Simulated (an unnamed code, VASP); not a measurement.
**BaTe: VASP beside the unnamed code**

Contents of INCAR:

```
SYSTEM = BaTe
PREC = Accurate
ENCUT = 600
EDIFF = 1E-7
ISMEAR = 0
SIGMA = 0.1
LREAL = .FALSE.
LASPH = .TRUE.
NELM = 80
ALGO = Normal
ISIF = 3
LWAVE = .FALSE.
LCHARG = .FALSE.
GGA = PE
IBRION = 2
NSW = 80
EDIFFG = -0.025
```

Contents of KPOINTS:

```
Automatic mesh
0
G
  3 3 1
  0 0 0
```

The input POSCAR:

```
BaTe
1.0
    4.9869320915     -0.0151032864      0.0633763188
   -2.5065458754      4.3596397225     -0.0344637963
    0.2154837205     -0.0108973145     16.6544083497
Ba Te
4 4
Direct
    0.6908252556      0.3044264437      0.8758252450
    0.3395970961      0.6450978770      0.1150534846
    0.3061125658      0.6469032577      0.3688687943
    0.7150519977      0.4415796284      0.6269065398
    0.0230601540      0.0381617463      0.0133061652
   -0.0353452222     -0.0021400046      0.5160266206
    0.6452675170      0.3206631515      0.2527733512
    0.3154306358      0.6053079000      0.7312397994
```

Input for the unnamed code:

```yaml
crystal:
  lattice:
    - [4.9869320915, -0.0151032864, 0.0633763188]
    - [-2.5065458754, 4.3596397225, -0.0344637963]
    - [0.2154837205, -0.0108973145, 16.6544083497]
  atoms:
    - { symbol: Ba, position: [0.6908252556, 0.3044264437, 0.875825245] }
    - { symbol: Ba, position: [0.3395970961, 0.645097877, 0.1150534846] }
    - { symbol: Ba, position: [0.3061125658, 0.6469032577, 0.3688687943] }
    - { symbol: Ba, position: [0.7150519977, 0.4415796284, 0.6269065398] }
    - { symbol: Te, position: [0.023060154, 0.0381617463, 0.0133061652] }
    - { symbol: Te, position: [-0.0353452222, -0.0021400046, 0.5160266206] }
    - { symbol: Te, position: [0.645267517, 0.3206631515, 0.2527733512] }
    - { symbol: Te, position: [0.3154306358, 0.6053079, 0.7312397994] }
basis:
  ecutwfc: 420
kpoints:
  mp_grid: { grid: [3, 3, 1] }
hamiltonian:
  xc: pbe
scf:
  occupations: { method: gaussian, width: 0.1 }
  lower_state_search: "off"
output:
  forces: true
  stress: true
  eigenvalues: true
relax:
  adjacent_minimum: "off"
  f_tol: 0.025
  max_steps: 60
  cell: { stress_tol: 0.25 }
```

Change from the starting cell: cell x1, atoms moved at random (sigma 0.15 Å) and cell strained at random (1.5 %), then relaxed without symmetry.

Alike in both runs: task relaxation of cell and atoms; functional PBE; k mesh 3 × 3 × 1; occupations gaussian, width 0.1 eV; no spin polarisation.

|  | VASP | unnamed code |
| --- | --- | --- |
| version | VASP 6.6.1 | unnamed code |
| potentials or method | VASP PAW PBE potentials, release 64 (Ba_sv, Te) | scalar-relativistic, plane waves, PAW |
| plane-wave cutoff (eV) | 600 | 420 |
| valence electrons in the cell | 64 | 104 |

The unnamed code gave:

- gap on the k mesh at the Fermi level, each at its own relaxed structure (eV): 1.91
- relaxed volume (Å³/atom): 44.51
- relaxed length of the cell vector where the two differ most in proportion (Å): 4.951

Problem. Which values does VASP return?

Solution. gap on the k mesh at the Fermi level, each at its own relaxed structure (eV): 1.85; relaxed volume (Å³/atom): 45.05; relaxed length of the cell vector where the two differ most in proportion (Å): 4.981.

VASP's potentials hold 64 valence electrons a cell and the unnamed code's 104, so a difference there can come from the potentials and not from the codes.

The k mesh is coarse, so the values compare programs but aren't converged. Spin-orbit coupling is off throughout.

Cost of the runs:

|  | VASP | unnamed code |
| --- | --- | --- |
| wall time | not given | 21 s |
| run on | 1 core | 4 threads |
| processor | Intel Xeon 6975P-C (Granite Rapids) | Arm Neoverse V2 |
| launch command | `mpirun -np 1 vasp_std > vasp.out` | `dft run input.yaml --threads 4 --pin off --max-ram 8192MiB --backend cpu --events-out ev --progress --plain --runs-dir out` |

Each run was timed once on a shared host, so it is rough. The unnamed code's time covers its whole relaxation, of 6 steps. The unnamed code was a development build. These times show the scale of the cost.
